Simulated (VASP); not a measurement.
# MoS2 (P6_3/mmc) in VASP: notebook

MoS2 is run at these levels: PBEsol, PBE+D4; tasks: single point, relaxation of cell and atoms.

All numbers are computed with VASP 6.6.1; they aren't measurements. Logs are shortened: lines on timing, memory, paths and dates and some standing lists are left out, and cuts for length are marked.

**Experimental background.**

“Multiwavelength excitation Raman Scattering Analysis of bulk and 2 dimensional MoS2: Vibrational properties of atomically thin MoS2 layers”, 2015, arxiv:1506.03228 reports, for a bulk crystal of MoS2 at 300 K: band gap 1.3 eV (indirect).

The results are compared with them further down.

## Step 1: The cell of the first run

It takes space group P6_3/mmc (No. 194, hexagonal). Conventional cell: a = 3.124 Å, b = 3.124 Å, c = 12.011 Å, α = 90.00°, β = 90.00°, γ = 120.00°. Mo (site symmetry -6m2) has 6 S at 2.39 Å and 6 Mo at 3.12 Å within 3.2 Å. S (site symmetry 3m) has 3 Mo at 2.39 Å and 7 S at 3.12 Å within 3.2 Å.

## Step 2: Single point, PBEsol

INCAR reads:

```
SYSTEM = MoS2
ALGO     = Normal         ! electronic algorithm
EDIFF    = 1E-7           ! SCF threshold, eV
ENCUT    = 520            ! plane-wave cutoff, eV
GGA      = PS             ! functional
ISIF     = 2              ! what is computed and relaxed
ISMEAR   = -1             ! smearing method
LASPH    = .True.         ! aspherical terms in the spheres
LCHARG   = .False.        ! write CHGCAR
LREAL    = .False.        ! projectors in reciprocal space
LWAVE    = .False.        ! write WAVECAR
NBANDS   = 35             ! bands
NELM     = 80             ! most SCF steps
PREC     = Accurate       ! precision mode
SIGMA    = 0.05           ! smearing width, eV
```

KPOINTS reads:

```
k-points
0
Gamma
  10 10 3
  0 0 0
```

POSCAR reads:

```
MoS2
1.0
    3.1241154112      0.0000000000      0.0000000000
   -1.5620577056      2.7055633104      0.0000000000
    0.0000000000      0.0000000000     12.0114322042
Mo S
2 4
Direct
    0.6666666667      0.3333333333      0.7500000000
    0.3333333333      0.6666666667      0.2500000000
    0.6666666667      0.3333333333      0.3799956424
    0.3333333333      0.6666666667      0.8799956424
    0.6666666667      0.3333333333      0.1200043576
    0.3333333333      0.6666666667      0.6200043576
```

Potentials or basis: VASP PAW PBE potentials, release 64 (Mo_sv, S).

Run with:

```sh
cat potpaw_PBE.64/Mo_sv/POTCAR potpaw_PBE.64/S/POTCAR > POTCAR
mpirun -np 1 vasp_std > vasp.out
```

OUTCAR:

```text
SYSTEM = MoS2
   EDIFF = 1E-7
   ENCUT = 520
   GGA = PS
   ISIF = 2
   ISMEAR = -1
   LASPH = .True.
   LREAL = .False.
   NELM = 80
   PREC = Accurate

 ion  position               nearest neighbor table
   1  0.667  0.333  0.750-   4 2.39   6 2.39   4 2.39   6 2.39   4 2.39   6 2.39
   2  0.333  0.667  0.250-   3 2.39   5 2.39   3 2.39   5 2.39   3 2.39   5 2.39
   3  0.667  0.333  0.380-   2 2.39   2 2.39   2 2.39
   4  0.333  0.667  0.880-   1 2.39   1 2.39   1 2.39
   5  0.667  0.333  0.120-   2 2.39   2 2.39   2 2.39
   6  0.333  0.667  0.620-   1 2.39   1 2.39   1 2.39

  LATTYP: Found a hexagonal cell.
 ALAT       =     3.1241154112
 C/A-ratio  =     3.8447466317

  Lattice vectors:

 A1 = (   3.1241154112,   0.0000000000,   0.0000000000)
 A2 = (  -1.5620577056,   2.7055633104,   0.0000000000)
 A3 = (   0.0000000000,   0.0000000000,  12.0114322042)

Analysis of symmetry for initial positions (statically):
=====================================================================
 Subroutine PRICEL returns:
 Original cell was already a primitive cell.

 Routine SETGRP: Setting up the symmetry group for a
 hexagonal supercell.

 Subroutine GETGRP returns: Found 24 space group operations
 (whereof 12 operations were pure point group operations)
 out of a pool of 24 trial point group operations.

The static configuration has the point symmetry D_3d.
 The point group associated with its full space group is D_6h.

Analysis of symmetry for dynamics (positions and initial velocities):
=====================================================================
 Subroutine PRICEL returns:
 Original cell was already a primitive cell.

 Routine SETGRP: Setting up the symmetry group for a
 hexagonal supercell.

 Subroutine GETGRP returns: Found 24 space group operations
 (whereof 12 operations were pure point group operations)
 out of a pool of 24 trial point group operations.

The dynamic configuration has the point symmetry D_3d.
 The point group associated with its full space group is D_6h.

 Subroutine INISYM returns: Found 24 space group operations
 (whereof 12 operations are pure point group operations),
 and found     1 'primitive' translations

----------------------------------------------------------------------------------------

                                     Primitive cell

  volume of cell :     101.5265

  direct lattice vectors                    reciprocal lattice vectors
     3.124115411  0.000000000  0.000000000     0.320090608  0.184804398  0.000000000
    -1.562057706  2.705563310  0.000000000     0.000000000  0.369608797  0.000000000
     0.000000000  0.000000000 12.011432204     0.000000000  0.000000000  0.083254019

  length of vectors
     3.124115411  3.124115411 12.011432204     0.369608797  0.369608797  0.083254019

  position of ions in fractional coordinates (direct lattice)
     0.666666667  0.333333333  0.750000000
     0.333333333  0.666666667  0.250000000
     0.666666667  0.333333333  0.379995642
     0.333333333  0.666666667  0.879995642
     0.666666667  0.333333333  0.120004358
     0.333333333  0.666666667  0.620004358

  ion indices of the primitive-cell ions
   primitive index   ion index
                 1           1
                 2           2
                 3           3
                 4           4
                 5           5
                 6           6

----------------------------------------------------------------------------------------

 KPOINTS: k-points

Automatic generation of k-mesh.
 Grid dimensions read from file:
 generate k-points for:   10   10    3

 Generating k-lattice:

  Cartesian coordinates                     Fractional coordinates (reciprocal lattice)
     0.032009061  0.018480440  0.000000000     0.100000000  0.000000000  0.000000000
     0.000000000  0.036960880  0.000000000     0.000000000  0.100000000  0.000000000
     0.000000000  0.000000000  0.027751340     0.000000000  0.000000000  0.333333333

  Length of vectors
     0.036960880  0.036960880  0.027751340

  Shift w.r.t. Gamma in fractional coordinates (k-lattice)
     0.000000000  0.000000000  0.000000000

 Subroutine IBZKPT returns following result:
 ===========================================

 Found     28 irreducible k-points:

 Following reciprocal coordinates:
            Coordinates               Weight
  0.000000  0.000000  0.000000      1.000000
  0.100000 -0.000000  0.000000      6.000000
  0.200000 -0.000000  0.000000      6.000000
  0.300000  0.000000  0.000000      6.000000
  0.400000  0.000000  0.000000      6.000000
  0.500000 -0.000000  0.000000      3.000000
[... 16 lines left out ...]
  0.300000  0.100000  0.333333     24.000000
  0.400000  0.100000  0.333333     24.000000
 [... further k-points ...]
   k-points           NKPTS =     28   k-points in BZ     NKDIM =     28   number of bands    NBANDS=     35
   number of dos      NEDOS =    301   number of ions     NIONS =      6
   total plane-waves  NPLWV =  51840
   dimension x,y,z NGX =    24 NGY =   24 NGZ =   90
   dimension x,y,z NGXF=    48 NGYF=   48 NGZF=  180
   ions per type =               2   4
   NGX,Y,Z   is equivalent  to a cutoff of  12.77, 12.77, 12.46 a.u.
   NGXF,Y,Z  is equivalent  to a cutoff of  25.54, 25.54, 24.91 a.u.
 SYSTEM =  MoS2
   PREC   = accura    normal or accurate (medium, high low for compatibility)
   ISTART =      0    job   : 0-new  1-cont  2-samecut
   ICHARG =      2    charge: 1-file 2-atom 10-const
   ISPIN  =      1    spin polarized calculation?
   LNONCOLLINEAR =      F non collinear calculations
   LSORBIT =      F    spin-orbit coupling
   LASPH  =      T    aspherical Exc in radial PAW
   ENCUT  =  520.0 eV  38.22 Ry    6.18 a.u.   5.81  5.81 22.33*2*pi/ulx,y,z
   NELM   =     80;   NELMIN=  2; NELMDL= -5     # of ELM steps
   EDIFF  = 0.1E-06   stopping-criterion for ELM
   LREAL  =      F    real-space projection
   EDIFFG = 0.1E-05   stopping-criterion for IOM
   NSW    =      0    number of steps for IOM
   IBRION =     -1    ionic relax: 0-MD 1-quasi-New 2-CG
   NFREE  =      0    steps in history (QN), initial steepest desc. (CG)
   ISIF   =      2    stress and relaxation
   ISYM   =      2    0-nonsym 1-usesym 2-fastsym
   POTIM  = 0.5000    time-step for ionic-motion
   TEBEG  =    0.0;   TEEND  =   0.0 temperature during run
   PSTRESS=    0.0 pullay stress
   NELECT =      52.0000    total number of electrons
   NUPDOWN=      -1.0000    fix difference up-down
   EMIN   =  10.00;   EMAX   =-10.00  energy-range for DOS
   EFERMI =   0.00;   METHOD = LEGACY
   ISMEAR =    -1;   SIGMA  =   0.05  broadening in eV -4-tet -1-fermi 0-gaus
   EFERMI_NEDOS =   21; number of points for ismear=-14 and -15
   IALGO  =     38    algorithm
   IMIX   =      4    mixing-type and parameters
     AMIX     =   0.40;   BMIX     =  1.00
     AMIX_MAG =   1.60;   BMIX_MAG =  1.00
  volume/ion in A,a.u.               =      16.92       114.19
  Fermi-wavevector in a.u.,A,eV,Ry     =   1.309833  2.475226 23.343023  1.715664
  Thomas-Fermi vector in A             =   2.440405
   LORBIT       =      0    0 simple, 1 ext, 2 COOP (PROOUT), +10 PAW based schemes
   GGA     = PS    functional components
   LHFCALC =     F    Hartree Fock is set to
   AEXX    =    0.0000 exact exchange contribution
   IVDW    =     0    specifies the selected vdW correction
   LEPSILON=     F    determine dielectric tensor
   LRPA    =     F    only Hartree local field effects (RPA)
 non-spin polarized calculation
  energy-cutoff  :      520.00
  volume of cell :      101.53
 maximum number of plane-waves:      2750
 NGX is ok and might be reduce to    24

 number of electron      52.0000005 magnetization

 Free energy of the ion-electron system (eV)
  ---------------------------------------------------
  ext. energy  EPLUGINS =         0.00000000
  ---------------------------------------------------
  free energy    TOTEN  =       -46.87298958 eV

  energy without entropy =      -46.87298076  energy(sigma->0) =      -46.87298517

 E-fermi :   8.5149     XC(G=0): -11.3092

 val. band max:        8.1792291243   @ k =   0.0000   0.0000   0.0000
 cond. band min:       8.9430022706   @ k =   0.2000   0.2000   0.0000
 fundamental gap:      0.7637731463
 Fermi energy:         8.5149231900

 k-point     1 :       0.0000    0.0000    0.0000
  band No.  band energies     occupation
      1     -53.2557      2.00000
      2     -53.2557      2.00000
      3     -27.4800      2.00000
      4     -27.4798      2.00000
      5     -27.1968      2.00000
      6     -27.1968      2.00000
[... 27 lines left out ...]
     34      10.7190      0.00000
     35      13.8295      0.00000

 k-point     2 :       0.1000   -0.0000    0.0000
  band No.  band energies     occupation
      1     -53.2511      2.00000
      2     -53.2510      2.00000
      3     -27.4711      2.00000
      4     -27.4709      2.00000
      5     -27.2418      2.00000
      6     -27.2418      2.00000
[... 27 lines left out ...]
     34      10.6577      0.00000
     35      14.5530      0.00000

 k-point     3 :       0.2000   -0.0000    0.0000
  band No.  band energies     occupation
      1     -53.2389      2.00000
      2     -53.2389      2.00000
      3     -27.4476      2.00000
      4     -27.4475      2.00000
      5     -27.3581      2.00000
      6     -27.3581      2.00000
[... 27 lines left out ...]
     34      11.2671      0.00000
     35      15.6261      0.00000

 k-point     4 :       0.3000    0.0000    0.0000
  band No.  band energies     occupation
      1     -53.2238      2.00000
      2     -53.2238      2.00000
      3     -27.4990      2.00000
      4     -27.4990      2.00000
      5     -27.4186      2.00000
      6     -27.4185      2.00000
[... 27 lines left out ...]
     34      11.8017      0.00000
     35      15.1797      0.00000

 k-point     5 :       0.4000    0.0000    0.0000
  band No.  band energies     occupation
      1     -53.2116      2.00000
      2     -53.2116      2.00000
      3     -27.6109      2.00000
      4     -27.6109      2.00000
      5     -27.3949      2.00000
      6     -27.3949      2.00000
[... 638 lines left out ...]
 k-point    22 :       0.2000    0.1000    0.3333
  band No.  band energies     occupation
      1     -53.2290      2.00000
      2     -53.2290      2.00000
      3     -27.4398      2.00000
      4     -27.4398      2.00000
      5     -27.4286      2.00000
      6     -27.4286      2.00000
[... 27 lines left out ...]
     34      11.8012      0.00000
     35      15.8327      0.00000

 k-point    23 :       0.3000    0.1000    0.3333
  band No.  band energies     occupation
      1     -53.2153      2.00000
      2     -53.2153      2.00000
      3     -27.5579      2.00000
      4     -27.5579      2.00000
      5     -27.4022      2.00000
      6     -27.4022      2.00000
[... 27 lines left out ...]
     34      12.1136      0.00000
     35      14.8284      0.00000

 k-point    24 :       0.4000    0.1000    0.3333
  band No.  band energies     occupation
      1     -53.2069      2.00000
      2     -53.2069      2.00000
      3     -27.6298      2.00000
      4     -27.6298      2.00000
      5     -27.3859      2.00000
      6     -27.3858      2.00000
[... 27 lines left out ...]
     34      12.0133      0.00000
     35      14.0082      0.00000

 [... further k-points ...]

------------------------ aborting loop because EDIFF is reached ----------------------------------------

  FORCE on cell =-STRESS in cart. coord.  units (eV):
  Direction    XX          YY          ZZ          XY          YZ          ZX
  --------------------------------------------------------------------------------------
  -------------------------------------------------------------------------------------
  Total        1.2931449      1.2931449      1.2452811      0.0000000      0.0000000      0.0000000
  in kB       20.4069556     20.4069556     19.6516227      0.0000000      0.0000000      0.0000000
  external PRESSURE =      20.1551779 kB  Pullay stress =       0.0000000 kB

 VOLUME and BASIS-vectors are now :
 -----------------------------------------------------------------------------
  energy-cutoff  :      520.00
  volume of cell :      101.53
      direct lattice vectors                 reciprocal lattice vectors
     3.124115411  0.000000000  0.000000000     0.320090608  0.184804398  0.000000000
    -1.562057706  2.705563310  0.000000000     0.000000000  0.369608797  0.000000000
     0.000000000  0.000000000 12.011432204     0.000000000  0.000000000  0.083254019

 POSITION                                       TOTAL-FORCE (eV/Angst)
 -----------------------------------------------------------------------------------
      1.56206      0.90185      9.00857         0.000000      0.000000     -0.000000
     -0.00000      1.80371      3.00286        -0.000000     -0.000000     -0.000000
      1.56206      0.90185      4.56429         0.000000     -0.000000      0.000193
     -0.00000      1.80371     10.57001        -0.000000      0.000000      0.000193
      1.56206      0.90185      1.44142         0.000000     -0.000000     -0.000193
     -0.00000      1.80371      7.44714        -0.000000      0.000000     -0.000193
 -----------------------------------------------------------------------------------
    total drift:                                0.000000     -0.000000      0.000000

  FREE ENERGIE OF THE ION-ELECTRON SYSTEM (eV)
  ---------------------------------------------------
  free  energy   TOTEN  =       -46.8729895824 eV

  energy  without entropy=      -46.8729807637  energy(sigma->0) =      -46.87298517
```

Run time: 54 s. Hardware: 1 thread of Intel Xeon 6975P-C (Granite Rapids), shared host; peak memory 0.25 GiB.

Results:

```yaml
Free_energy: -46.8730 eV
Pressure: 2.0 GPa
Band_gap_on_the_k_mesh: 0.76 eV (least direct gap 1.97 eV)
```

Stress tensor (GPa, compression positive):
```
2.04 0.00 0.00
0.00 2.04 0.00
0.00 0.00 1.97
```

Caveat: the PAW data sets were made with another functional, which shifts forces and pressure a little; this functional lacks dispersion, which binds layers or chains, so the pressure and a relaxed spacing across them are unreliable. Expect the measured gap to be larger: semilocal functionals such as PBEsol lack the derivative discontinuity.

## Step 3: Single point, PBEsol

This run uses another cell than the first one, of 17.91 Å³/atom.

INCAR reads:

```
PREC = Accurate
ENCUT = 520
EDIFF = 1E-6
ISMEAR = -1
SIGMA = 0.05
LREAL = False
LASPH = True
NELM = 100
ALGO = Normal
ISIF = 2
LWAVE = False
LCHARG = False
GGA = PS
NBANDS = 35
```

KPOINTS reads:

```
Automatic mesh
0
Gamma
  10 10 3
```

POSCAR reads:

```
MoS2
1.0
    3.1414225981      0.0000000000      0.0000000000
   -1.5707112991      2.7205517740      0.0000000000
    0.0000000000      0.0000000000     12.5771388523
Mo S
2 4
Direct
    0.6666666667      0.3333333333      0.7500000000
    0.3333333333      0.6666666667      0.2500000000
    0.6666666667      0.3333333333      0.3739576464
    0.3333333333      0.6666666667      0.8739576464
    0.6666666667      0.3333333333      0.1260423536
    0.3333333333      0.6666666667      0.6260423536
```

Potentials or basis: VASP PAW PBE potentials, release 64 (Mo_sv, S).

Run with:

```sh
cat potpaw_PBE.64/Mo_sv/POTCAR potpaw_PBE.64/S/POTCAR > POTCAR
mpirun -np 1 vasp_std > vasp.out
```

OUTCAR:

```text
PREC = Accurate
   ENCUT = 520
   EDIFF = 1E-6
   ISMEAR = -1
   LREAL = False
   LASPH = True
   NELM = 100
   ISIF = 2
   GGA = PS

 ion  position               nearest neighbor table
   1  0.667  0.333  0.750-   4 2.39   6 2.39   4 2.39   6 2.39   4 2.39   6 2.39
   2  0.333  0.667  0.250-   3 2.39   5 2.39   3 2.39   5 2.39   3 2.39   5 2.39
   3  0.667  0.333  0.374-   2 2.39   2 2.39   2 2.39
   4  0.333  0.667  0.874-   1 2.39   1 2.39   1 2.39
   5  0.667  0.333  0.126-   2 2.39   2 2.39   2 2.39
   6  0.333  0.667  0.626-   1 2.39   1 2.39   1 2.39

  LATTYP: Found a hexagonal cell.
[... 1119 lines left out ...]
  -------------------------------------------------------------------------------------
  Total       -0.0074866     -0.0074866     -0.0283123      0.0000000      0.0000000     -0.0000000
  in kB       -0.1115914     -0.1115914     -0.4220077      0.0000000      0.0000000     -0.0000000
  external PRESSURE =      -0.2150635 kB  Pullay stress =       0.0000000 kB

 VOLUME and BASIS-vectors are now :
 -----------------------------------------------------------------------------
  energy-cutoff  :      520.00
  volume of cell :      107.49
      direct lattice vectors                 reciprocal lattice vectors
     3.141422598  0.000000000  0.000000000     0.318327117  0.183786247  0.000000000
    -1.570711299  2.720551774  0.000000000     0.000000000  0.367572494  0.000000000
     0.000000000  0.000000000 12.577138852     0.000000000  0.000000000  0.079509339

 POSITION                                       TOTAL-FORCE (eV/Angst)
 -----------------------------------------------------------------------------------
      1.57071      0.90685      9.43285        -0.000000      0.000000      0.000000
     -0.00000      1.81370      3.14428         0.000000      0.000000      0.000000
      1.57071      0.90685      4.70332         0.000000     -0.000000      0.001016
     -0.00000      1.81370     10.99189         0.000000      0.000000      0.001016
      1.57071      0.90685      1.58525         0.000000     -0.000000     -0.001016
     -0.00000      1.81370      7.87382        -0.000000      0.000000     -0.001016
 -----------------------------------------------------------------------------------
    total drift:                               -0.000000      0.000000     -0.000000

  FREE ENERGIE OF THE ION-ELECTRON SYSTEM (eV)
  ---------------------------------------------------
  free  energy   TOTEN  =       -46.9058203352 eV

  energy  without entropy=      -46.9058194965  energy(sigma->0) =      -46.90581992
```

Run time: 50 s. Hardware: 1 thread of Intel Xeon 6975P-C (Granite Rapids), shared host; peak memory 0.25 GiB.

Results:

```
Free energy            : -46.9058 eV
Pressure               : 0.0 GPa
Band gap on the k mesh : 1.04 eV (least direct gap 1.97 eV)
```

Caveat: the PAW data sets were made with another functional, which shifts forces and pressure a little; this functional lacks dispersion, which binds layers or chains, so the pressure and a relaxed spacing across them are unreliable.

(Continued in part 2 of 2.)

The gap in the log of VASP goes by the Fermi energy; the results here count the filled bands.